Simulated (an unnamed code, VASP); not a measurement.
**One calculation of LiGeH3, two programs**

```
CELL_PARAMETERS angstrom
3.42709 0.00000 0.00000
0.00000 3.42709 0.00000
0.00000 0.00000 4.56007
ATOMIC_POSITIONS crystal
Li 0.50000 0.50000 0.69954
Ge 0.00000 0.00000 0.96870
H 0.50000 0.00000 0.19547
H 0.00000 0.50000 0.19547
H 0.00000 0.00000 0.54903
```

Alike in both runs: task relaxation of cell and atoms; functional PBE; k mesh 6 × 6 × 4; occupations gaussian, width 0.1 eV; no spin polarisation.

```csv
,VASP,unnamed code
version,VASP 6.6.1,unnamed code
potentials or method,"VASP PAW PBE potentials, release 64 (Li_sv, Ge_d, H_h)","scalar-relativistic, plane waves, PAW"
plane-wave cutoff (eV),1230,420
valence electrons in the cell,20,20
```

|  | VASP | unnamed code | unnamed code less VASP |
| --- | --- | --- | --- |
| gap on the k mesh at the Fermi level, each at its own relaxed structure (eV) | none | none | - |
| relaxed volume (Å³/atom) | 15.19 | 16.42 | +1.233 |
| relaxed length of the cell vector where the two differ most in proportion (Å) | 4.815 | 5.213 | +0.3976 |

A gap of «none» marks a metal or a gap that the smearing closes. One of these differences is far larger than is usual between the two programs; its cause wasn't traced.

Noted on VASP's run: the volume moved by over 15 %.

Cost of the runs:

- unnamed code: 73 s of wall time on 1 thread of an Arm Neoverse V1, started by `dft run input.yaml --threads 1 --pin off --max-ram 2560MiB --backend cpu --events-out ev --progress --plain --runs-dir out`.

Each time is that of a single run on a shared host, so it is rough. The unnamed code's time covers its whole relaxation, of 21 steps. The unnamed code was a development build.
